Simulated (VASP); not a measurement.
# PtSe2 in VASP: a series of runs

PtSe2 is run at these levels: PBE+D3(BJ); tasks: single point.

Everything below comes from runs of VASP 6.6.1. Logs are shortened: lines on timing, memory, paths and dates and some standing lists are left out, and cuts for length are marked.

## 1. The cell of the first run

The cell holds a slab with vacuum, 6 atoms: a = 3.707 Å, b = 3.707 Å, c = 22.798 Å, α = 90.00°, β = 90.00°, γ = 120.00°.

## 2. Single point, PBE+D3(BJ) (layers slid over each other)

Contents of INCAR:

```
  PREC = Accurate
  ENCUT = 400
  EDIFF = 1E-6
  ISMEAR = 0
  SIGMA = 0.05
  LREAL = F
  LASPH = T
  NELM = 120
  ALGO = Normal
  ISIF = 2
  LWAVE = F
  LCHARG = F
  LDIPOL = T
  IDIPOL = 3
  DIPOL = 0.5 0.5 0.381
  GGA = PE
  IVDW = 12
  NBANDS = 31
  GGA_COMPAT = F
  NELMDL = -8
```

Contents of KPOINTS:

```
Automatic mesh
0
Gamma
  9 9 1
```

Contents of POSCAR:

```
PtSe2
1.0
    3.7070357926      0.0000000000      0.0000000000
   -1.8535178963      3.2103871691      0.0000000000
    0.0000000000      0.0000000000     22.7981614598
Se Pt
4 2
Direct
    0.6666666667      0.3333333333      0.1973843377
    0.3333333333      0.6666666667      0.3135814589
    0.6666666667      0.3333333333      0.4486800722
    0.3333333333      0.6666666667      0.5648771934
    0.0000000000      0.0000000000      0.2554828983
    0.0000000000      0.0000000000      0.5067786328
```

Potentials or basis: VASP PAW PBE potentials, release 64 (Se, Pt).

Started as:

```console
> cat potpaw_PBE.64/Se/POTCAR potpaw_PBE.64/Pt/POTCAR > POTCAR
> mpirun -np 1 vasp_std > vasp.out
```

OUTCAR:

```text
PREC = Accurate
   ENCUT = 400
   EDIFF = 1E-6
   ISMEAR = 0
   LREAL = F
   LASPH = T
   NELM = 120
   ISIF = 2
   GGA = PE
   IVDW = 12
   NELMDL = -8
 IVDW          = 12

 ion  position               nearest neighbor table
   1  0.667  0.333  0.197-   5 2.52   5 2.52   5 2.52
   2  0.333  0.667  0.314-   5 2.52   5 2.52   5 2.52
   3  0.667  0.333  0.449-   6 2.52   6 2.52   6 2.52
   4  0.333  0.667  0.565-   6 2.52   6 2.52   6 2.52
   5  0.000  0.000  0.255-   1 2.52   2 2.52   2 2.52   1 2.52   1 2.52   2 2.52
   6  0.000  0.000  0.507-   3 2.52   4 2.52   4 2.52   3 2.52   3 2.52   4 2.52

  LATTYP: Found a hexagonal cell.
 ALAT       =     3.7070357926
 C/A-ratio  =     6.1499706869

  Lattice vectors:

 A1 = (   3.7070357926,   0.0000000000,   0.0000000000)
 A2 = (  -1.8535178963,   3.2103871691,   0.0000000000)
 A3 = (   0.0000000000,   0.0000000000,  22.7981614598)

Analysis of symmetry for initial positions (statically):
=====================================================================
 Subroutine PRICEL returns:
 Original cell was already a primitive cell.

 Routine SETGRP: Setting up the symmetry group for a
 hexagonal supercell.

 Subroutine GETGRP returns: Found 12 space group operations
 (whereof  6 operations were pure point group operations)
 out of a pool of 24 trial point group operations.

The static configuration has the point symmetry C_3v.
 The point group associated with its full space group is D_3d.

Analysis of symmetry for dynamics (positions and initial velocities):
=====================================================================
 Subroutine PRICEL returns:
 Original cell was already a primitive cell.

 Routine SETGRP: Setting up the symmetry group for a
 hexagonal supercell.

 Subroutine GETGRP returns: Found 12 space group operations
 (whereof  6 operations were pure point group operations)
 out of a pool of 24 trial point group operations.

The dynamic configuration has the point symmetry C_3v.
 The point group associated with its full space group is D_3d.

 Subroutine INISYM returns: Found 12 space group operations
 (whereof  6 operations are pure point group operations),
 and found     1 'primitive' translations

----------------------------------------------------------------------------------------

                                     Primitive cell

  volume of cell :     271.3214

[... 90 lines left out ...]
   ISYM   =      2    0-nonsym 1-usesym 2-fastsym
   POTIM  = 0.5000    time-step for ionic-motion
   TEBEG  =    0.0;   TEEND  =   0.0 temperature during run
   PSTRESS=    0.0 pullay stress
   NELECT =      44.0000    total number of electrons
   NUPDOWN=      -1.0000    fix difference up-down
   EMIN   =  10.00;   EMAX   =-10.00  energy-range for DOS
   EFERMI =   0.00;   METHOD = LEGACY
   ISMEAR =     0;   SIGMA  =   0.05  broadening in eV -4-tet -1-fermi 0-gaus
   EFERMI_NEDOS =   21; number of points for ismear=-14 and -15
   IALGO  =     38    algorithm
   IMIX   =      4    mixing-type and parameters
     AMIX     =   0.40;   BMIX     =  1.00
     AMIX_MAG =   1.60;   BMIX_MAG =  1.00
  volume/ion in A,a.u.               =      45.22       305.16
  Fermi-wavevector in a.u.,A,eV,Ry     =   0.892752  1.687058 10.843938  0.797007
  Thomas-Fermi vector in A             =   2.014742
   LORBIT       =      0    0 simple, 1 ext, 2 COOP (PROOUT), +10 PAW based schemes
   GGA     = PE    functional components
   LHFCALC =     F    Hartree Fock is set to
   AEXX    =    0.0000 exact exchange contribution
   IVDW    =    12    specifies the selected vdW correction
   LEPSILON=     F    determine dielectric tensor
   LRPA    =     F    only Hartree local field effects (RPA)
 non-spin polarized calculation
 Gauss-broadening in eV      SIGMA  =   0.05
  energy-cutoff  :      400.00
  volume of cell :      271.32
 maximum number of plane-waves:      4986
   NGX = 13   NGY = 13   NGZ = 75

 dipolmoment           0.000000      0.000000      0.000006 electrons x Angstroem

 number of electron      43.9999994 magnetization

 dipolmoment           0.000000      0.000000     -0.000002 electrons x Angstroem

 Free energy of the ion-electron system (eV)
  ---------------------------------------------------
  ext. energy  EPLUGINS =         0.00000000
  ---------------------------------------------------
  free energy    TOTEN  =       -28.55982225 eV

  energy without entropy =      -28.55982225  energy(sigma->0) =      -28.55982225

 E-fermi :  -0.0275     XC(G=0):  -5.4551

 val. band max:       -0.2566389614   @ k =   0.1111  -0.0000   0.0000
 cond. band min:       0.5266631997   @ k =   0.2222   0.0000   0.0000
 fundamental gap:      0.7833021611
 Fermi energy:        -0.0274589446

 k-point     1 :       0.0000    0.0000    0.0000
  band No.  band energies     occupation
      1     -14.8094      2.00000
      2     -14.6963      2.00000
      3     -13.0918      2.00000
      4     -12.8831      2.00000
      5      -6.1180      2.00000
      6      -5.7904      2.00000
[... 397 lines left out ...]
     30       7.2033      0.00000
     31       7.9044      0.00000

------------------------ aborting loop because EDIFF is reached ----------------------------------------

 vacuum level on the upper side and lower side of the slab       (xc-potential included)        -0.144        -0.144

 Edisp (eV)   -2.14971

 E8    (eV) :    -0.9534

  FORCE on cell =-STRESS in cart. coord.  units (eV):
  Direction    XX          YY          ZZ          XY          YZ          ZX
  --------------------------------------------------------------------------------------
  -------------------------------------------------------------------------------------
  Total       0.00673     0.00673    -0.81395     0.00000     0.00000    -0.00000
  in kB       0.03972     0.03972    -4.80646     0.00000     0.00000    -0.00000
  external pressure =       -1.58 kB  Pullay stress =        0.00 kB

 VOLUME and BASIS-vectors are now :
 -----------------------------------------------------------------------------
  energy-cutoff  :      400.00
  volume of cell :      271.32
      direct lattice vectors                 reciprocal lattice vectors
     3.707035793  0.000000000  0.000000000     0.269757309  0.155744455  0.000000000
    -1.853517896  3.210387169  0.000000000     0.000000000  0.311488910  0.000000000
     0.000000000  0.000000000 22.798161460     0.000000000  0.000000000  0.043863186

 POSITION                                       TOTAL-FORCE (eV/Angst)
 -----------------------------------------------------------------------------------
      1.85352      1.07013      4.50000        -0.000000      0.000000     -0.028198
     -0.00000      2.14026      7.14908        -0.000000      0.000000      0.037814
      1.85352      1.07013     10.22908         0.000000     -0.000000     -0.037814
     -0.00000      2.14026     12.87816         0.000000     -0.000000      0.028198
      0.00000      0.00000      5.82454        -0.000000      0.000000      0.150508
      0.00000      0.00000     11.55362         0.000000      0.000000     -0.150508
 -----------------------------------------------------------------------------------
    total drift:                               -0.000000     -0.000000     -0.000068

  FREE ENERGIE OF THE ION-ELECTRON SYSTEM (eV)
  ---------------------------------------------------
  free  energy   TOTEN  =       -30.7095281675 eV

  energy  without entropy=      -30.7095281675  energy(sigma->0) =      -30.70952817

 vacuum level on the upper side and lower side of the slab         4.898         4.898
```

OSZICAR:

```text
N       E                     dE             d eps       ncg     rms          rms(c)
DAV:   1     0.272737151724E+03    0.27274E+03   -0.15103E+04   744   0.933E+02
DAV:   2    -0.519100392815E+01   -0.27793E+03   -0.26544E+03  1012   0.199E+02
DAV:   3    -0.296547037856E+02   -0.24464E+02   -0.23867E+02   892   0.638E+01
DAV:   4    -0.302312512217E+02   -0.57655E+00   -0.57490E+00   926   0.106E+01
[... 18 lines left out ...]
DAV:  23    -0.285598149111E+02   -0.61033E-05   -0.29381E-07   592   0.217E-03    0.142E-03
DAV:  24    -0.285598177906E+02   -0.28795E-05   -0.48027E-08   582   0.812E-04    0.102E-03
DAV:  25    -0.285598204369E+02   -0.26463E-05   -0.54995E-08   561   0.895E-04    0.202E-04
DAV:  26    -0.285598221132E+02   -0.16764E-05   -0.36983E-08   562   0.516E-04    0.178E-04
DAV:  27    -0.285598222481E+02   -0.13486E-06   -0.73105E-09   617   0.220E-04
   1 F= -.30709528E+02 E0= -.30709528E+02  d E =-.156969E-11
```

Wall time 1.8 min (1 thread of Intel Xeon 8481C, shared host); peak memory 0.3 GiB.

Results:

| Item | Value |
| --- | --- |
| Free energy | -30.7095 eV |
| Largest force | 0.151 eV/Å |
| Band gap on the k mesh | 0.78 eV (least direct gap 1.11 eV) |
| Dispersion energy per atom | -0.358 eV |

Forces in eV/Å, atoms in the order of the input:
```
Se   0.000  0.000 -0.028
Se   0.000  0.000  0.038
Se   0.000  0.000 -0.038
Se   0.000  0.000  0.028
Pt   0.000  0.000  0.151
Pt   0.000  0.000 -0.151
```

Levels at points of the mesh, in eV from the valence-band top:
| k point | band 18 | band 19 | band 20 | band 21 | band 22 | band 23 | band 24 | band 25 | band 26 | band 27 |
| --- | --- | --- | --- | --- | --- | --- | --- | --- | --- | --- |
| (0.00, 0.00, 0.00) | -0.49 | -0.49 | -0.41 | -0.41 | -0.37 | 2.43 | 2.43 | 2.59 | 2.59 | 4.17 |

Caveat: the cell differs from its parent crystal (layers slid over each other); spin-orbit coupling is left out, which moves the levels of the heavy elements.

## 3. Single point, PBE+D3(BJ) (layers slid over each other)

Contents of INCAR:

```
SYSTEM = PtSe2
PREC = Accurate ; ENCUT = 400
EDIFF = 1E-6 ; ISMEAR = 0
SIGMA = 0.05 ; LREAL = .FALSE.
LASPH = .TRUE. ; NELM = 120
ALGO = Normal ; ISIF = 2
LWAVE = .FALSE. ; LCHARG = .TRUE.
LDIPOL = .TRUE. ; IDIPOL = 3
DIPOL = 0.5 0.5 0.402 ; GGA = PE
IVDW = 12 ; LELF = .TRUE.
LVHAR = .TRUE. ; LVACPOTAV = .TRUE.
NBANDS = 31 ; GGA_COMPAT = .FALSE.
NELMDL = -8
```

Contents of KPOINTS:

```
Automatic mesh
0
G
  9 9 1
  0 0 0
```

Contents of POSCAR:

```
PtSe2
1.0
    3.7070357926      0.0000000000      0.0000000000
   -1.8535178963      3.2103871691      0.0000000000
    0.0000000000      0.0000000000     22.7981614598
Se Pt
4 2
Direct
    0.6666666667      0.3333333333      0.1973843377
    0.3333333333      0.6666666667      0.3135814589
    1.0000000000      0.0000000000      0.4894728353
    0.6666666667      0.3333333333      0.6056699565
    0.0000000000      0.0000000000      0.2554828983
    0.3333333333     -0.3333333333      0.5475713959
```

Potentials or basis: VASP PAW PBE potentials, release 64 (Se, Pt).

Started as:

```console
> cat potpaw_PBE.64/Se/POTCAR potpaw_PBE.64/Pt/POTCAR > POTCAR
> mpirun -np 1 vasp_std > vasp.out
```

It took 88 s on 1 thread of Intel Xeon (Emerald Rapids), shared host; peak memory 0.3 GiB.

The run converged. Its results:

```
Free energy                : -30.5663 eV
Largest force              : 0.083 eV/Å
Band gap on the k mesh     : 1.21 eV (least direct gap 1.36 eV)
Dispersion energy per atom : -0.331 eV
```

Forces in eV/Å, atoms in the order of the input:
```
Se   0.000  0.000  0.004
Se   0.000  0.000  0.083
Se   0.000  0.000 -0.083
Se   0.000  0.000 -0.004
Pt   0.000  0.000  0.046
Pt   0.000  0.000 -0.046
```

Levels at points of the mesh, in eV from the valence-band top:
```csv
k point,band 20,band 21,band 22,band 23,band 24,band 25
"(0.00, 0.00, 0.00)",-0.06,-0.04,-0.04,2.90,2.90,2.92
```

Caveat: the cell differs from its parent crystal (layers slid over each other); spin-orbit coupling is left out, which moves the levels of the heavy elements.

## 4. Single point, PBE+D3(BJ) (layers slid over each other)

Contents of INCAR:

```
SYSTEM = PtSe2
  PREC = Accurate
  ENCUT = 400
  EDIFF = 1E-6
  ISMEAR = 0
  SIGMA = 0.05
  LREAL = .False.
  LASPH = .True.
  NELM = 120
  ALGO = Normal
  ISIF = 2
  LWAVE = .False.
  LCHARG = .True.
  LDIPOL = .True.
  IDIPOL = 3
  DIPOL = 0.5 0.5 0.415
  GGA = PE
  IVDW = 12
  LELF = .True.
  LVHAR = .True.
  LVACPOTAV = .True.
  NBANDS = 31
  GGA_COMPAT = .False.
  NELMDL = -8
```

Contents of KPOINTS:

```
regular mesh
0
Gamma
  9 9 1
  0 0 0
```

Contents of POSCAR:

```
PtSe2
1.0
    3.7070357926      0.0000000000      0.0000000000
   -1.8535178963      3.2103871691      0.0000000000
    0.0000000000      0.0000000000     22.7981614598
Se Pt
4 2
Direct
    0.6666666667      0.3333333333      0.1973843377
    0.3333333333      0.6666666667      0.3135814589
    0.6666666667      0.3333333333      0.5157907470
    0.3333333333      0.6666666667      0.6319878682
    0.0000000000      0.0000000000      0.2554828983
    0.0000000000      0.0000000000      0.5738893076
```

Started as:

```console
> cat potpaw_PBE.64/Se/POTCAR potpaw_PBE.64/Pt/POTCAR > POTCAR
> mpirun -np 1 vasp_std > vasp.out
```

Run time: 2.4 min. Hardware: 1 thread of Intel Xeon 8481C, shared host; peak memory 0.3 GiB.

It converged, with:

```
Free energy                : -30.4995 eV
Largest force              : 0.057 eV/Å
Band gap on the k mesh     : 1.29 eV (least direct gap 1.45 eV)
Dispersion energy per atom : -0.320 eV
```

Forces on the atoms (eV/Å):
```
Se   0.000  0.000  0.004
Se   0.000  0.000  0.057
Se   0.000  0.000 -0.057
Se   0.000  0.000 -0.004
Pt   0.000  0.000  0.028
Pt   0.000  0.000 -0.028
```

Levels at points of the mesh, in eV from the valence-band top:
```csv
k point,band 20,band 21,band 22,band 23,band 24,band 25
"(0.00, 0.00, 0.00)",0.00,0.00,0.00,2.95,2.95,2.96
```

Caveat: the cell differs from its parent crystal (layers slid over each other); spin-orbit coupling is left out, which moves the levels of the heavy elements.

## 5. Single point, PBE+D3(BJ) (layers slid over each other)

Contents of INCAR:

```
SYSTEM = PtSe2
  ALGO = Normal
  DIPOL = 0.5 0.5 0.393
  EDIFF = 1E-6
  ENCUT = 400
  GGA = PE
  GGA_COMPAT = .False.
  IDIPOL = 3
  ISIF = 2
  ISMEAR = 0
  IVDW = 12
  LASPH = .True.
  LCHARG = .False.
  LDIPOL = .True.
  LREAL = .False.
  LWAVE = .False.
  NBANDS = 31
  NELM = 120
  NELMDL = -8
  PREC = Accurate
  SIGMA = 0.05
```

Contents of KPOINTS:

```
k-points
0
Gamma
  9 9 1
  0 0 0
```

Contents of POSCAR:

```
PtSe2
1.0
    3.7070357926      0.0000000000      0.0000000000
   -1.8535178963      3.2103871691      0.0000000000
    0.0000000000      0.0000000000     22.7981614598
Se Pt
4 2
Direct
    0.6666666667      0.3333333333      0.1973843377
    0.3333333333      0.6666666667      0.3135814589
    0.6666666667      0.3333333333      0.4719275609
    0.3333333333      0.6666666667      0.5881246820
    0.0000000000      0.0000000000      0.2554828983
    0.0000000000      0.0000000000      0.5300261215
```

Started as:

```console
> cat potpaw_PBE.64/Se/POTCAR potpaw_PBE.64/Pt/POTCAR > POTCAR
> mpirun -np 1 vasp_std > vasp.out
```

It took 1.9 min on 1 thread of Intel Xeon 8481C, shared host; peak memory 0.3 GiB.

The run converged. Its results:

- Free energy: -30.6236 eV
- Largest force: 0.081 eV/Å
- Band gap on the k mesh: 1.06 eV (least direct gap 1.24 eV)
- Dispersion energy per atom: -0.341 eV

Forces on the atoms (eV/Å):
```
Se   0.000  0.000 -0.005
Se   0.000  0.000  0.080
Se   0.000  0.000 -0.080
Se   0.000  0.000  0.005
Pt   0.000  0.000  0.081
Pt   0.000  0.000 -0.081
```

Levels at points of the mesh, in eV from the valence-band top:
| k point | band 19 | band 20 | band 21 | band 22 | band 23 | band 24 | band 25 | band 26 |
| --- | --- | --- | --- | --- | --- | --- | --- | --- |
| (0.00, 0.00, 0.00) | -0.19 | -0.19 | -0.17 | -0.17 | 2.75 | 2.75 | 2.81 | 2.81 |

Caveat: the cell differs from its parent crystal (layers slid over each other); spin-orbit coupling is left out, which moves the levels of the heavy elements.

## 6. The runs side by side

| cell | gap on the mesh (eV) | largest force (eV/Å) |
| --- | --- | --- |
| as given, atomic positions A | 0.78 | 0.15 |
| as given, atomic positions B | 1.21 | 0.08 |
| as given, atomic positions C | 1.29 | 0.06 |
| as given, atomic positions D | 1.06 | 0.08 |

Alike in all rows: task single point; level PBE+D3(BJ); potentials or basis VASP PAW PBE potentials, release 64 (Se, Pt); no spin polarisation; k mesh 9 × 9 × 1; cutoff (eV) 400; smearing gaussian 0.05 eV.

Caveats: spin-orbit coupling is left out, which moves the levels of the heavy elements.

Total energies depend on the potentials used, so only differences within one code and one set of settings carry meaning.
